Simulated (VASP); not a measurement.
Set up this calculation in VASP 6.6.1, as the native input.

```
Task                   : single point
Functional             : PBEsol
Potentials or basis    : VASP PAW PBE potentials, release 64 (Hf_pv, H)
Cutoff                 : 520 eV
k mesh                 : 4 × 4 × 4
Occupations            : gaussian, width 0.1 eV
Spin                   : no spin polarisation
Dipole correction      : no
Further INCAR settings : ALGO = Normal; EDIFF = 1e-07; NBANDS = 14
```

The structure of HfH3 lies in POSCAR:

```
HfH3
1.0
   -1.5173718024      1.5127131873      3.0645248884
    1.5000962181     -1.5230054969      3.0610113946
    1.5468286046      1.5524622992     -3.0697032564
Hf H
1 3
Direct
   -0.0024305493     -0.0042840789     -0.0091115044
    0.7327366297      0.2575173375      0.4856980368
    0.2215217176      0.7214417898      0.4819484928
    0.5036319239      0.5125146431     -0.0209624567
```

The input as run:

INCAR

```
SYSTEM = HfH3
ALGO     = Normal         ! electronic algorithm
EDIFF    = 1E-7           ! SCF threshold, eV
ENCUT    = 520            ! plane-wave cutoff, eV
GGA      = PS             ! functional
ISIF     = 2              ! what is computed and relaxed
ISMEAR   = 0              ! smearing method
LASPH    = .True.         ! aspherical terms in the spheres
LCHARG   = .False.        ! write CHGCAR
LREAL    = .False.        ! projectors in reciprocal space
LWAVE    = .False.        ! write WAVECAR
NBANDS   = 14             ! bands
NELM     = 100            ! most SCF steps
PREC     = Accurate       ! precision mode
SIGMA    = 0.1            ! smearing width, eV
```

KPOINTS

```
k-points
0
Gamma
  4 4 4
  0 0 0
```

Potentials or basis: VASP PAW PBE potentials, release 64 (Hf_pv, H).

The run is started by

```sh
$ cat potpaw_PBE.64/Hf_pv/POTCAR potpaw_PBE.64/H/POTCAR > POTCAR
$ mpirun -np 1 vasp_std > vasp.out
```

Results of the run:

```json
{
 "Pressure": "-4.2 GPa",
 "Largest force": "0.545 eV/Å"
}
```

Caveat: the k points lie up to 0.72 Å⁻¹ apart; the PAW data sets were made with another functional, which shifts forces and pressure a little.

It took 20 s on 1 thread of Intel(R) Xeon(R) 6975P-C (Granite Rapids), on a shared host, peak memory 0.15 GiB.
